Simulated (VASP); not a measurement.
Runs of VASP 6.6.1 on Na. The structure is that of space group Im-3m (No. 229), or close to it. The cells are those of the table. 

| task | cell | k mesh | gap on the mesh (eV) | pressure (GPa) |
| --- | --- | --- | --- | --- |
| single point | a = 3.708 Å, angles 109.5°, 1 atom | 6 × 6 × 6 | none | (a) |
| single point | a = 2.008 Å, angles 109.5°, 1 atom | 22 × 22 × 22 | none | 405.0 |
| single point | a = 2.324 Å, angles 109.5°, 1 atom | 22 × 22 × 22 | none | 120.9 |
| single point | a = 2.081 Å, angles 109.5°, 1 atom | 22 × 22 × 22 | none | 303.3 |
| single point | a = 2.580 Å, angles 109.5°, 1 atom | 22 × 22 × 22 | none | 47.8 |
| relaxation of cell and atoms | relaxed to 48 GPa from a = 2.324 Å, angles 109.5°, 1 atom | 22 × 22 × 22 | none | 48.0 |
| single point | a = 2.187 Å, angles 109.5°, 1 atom | 14 × 14 × 14 | none | 201.9 |
| single point | a = 2.187 Å, angles 109.5°, 1 atom | 22 × 22 × 22 | none | (b) |

Alike in all rows: level PBEsol+D3(BJ); potentials or basis VASP PAW PBE potentials, release 64 (Na_pv); no spin polarisation; cutoff (eV) 500; smearing gaussian 0.1 eV.

Question: Fill in the values left out.

Answer: (a) -1.1; (b) 201.8.

Caveats: the PAW data sets were made with another functional, which shifts forces and pressure a little; the cell stands under pressure (at least some runs); atoms lie so close that the PAW spheres overlap strongly, which falsifies energies and pressures (at least some runs); the cell is relaxed towards a set pressure, so the run minimises the enthalpy, not the energy (at least some runs).

A gap of «none» marks levels without a gap at the run's occupations.

Wall-clock times: PBEsol+D3(BJ) single point (7 runs), 3.6 to 41 s each; PBEsol+D3(BJ) cell relaxation, 2.8 min. They ran on one MPI rank of Intel Xeon 8481C. Launch command: `mpirun -np 1 vasp_std > vasp.out`. This isn't a like-for-like benchmark. The hosts were shared with other jobs, which can slow a run.
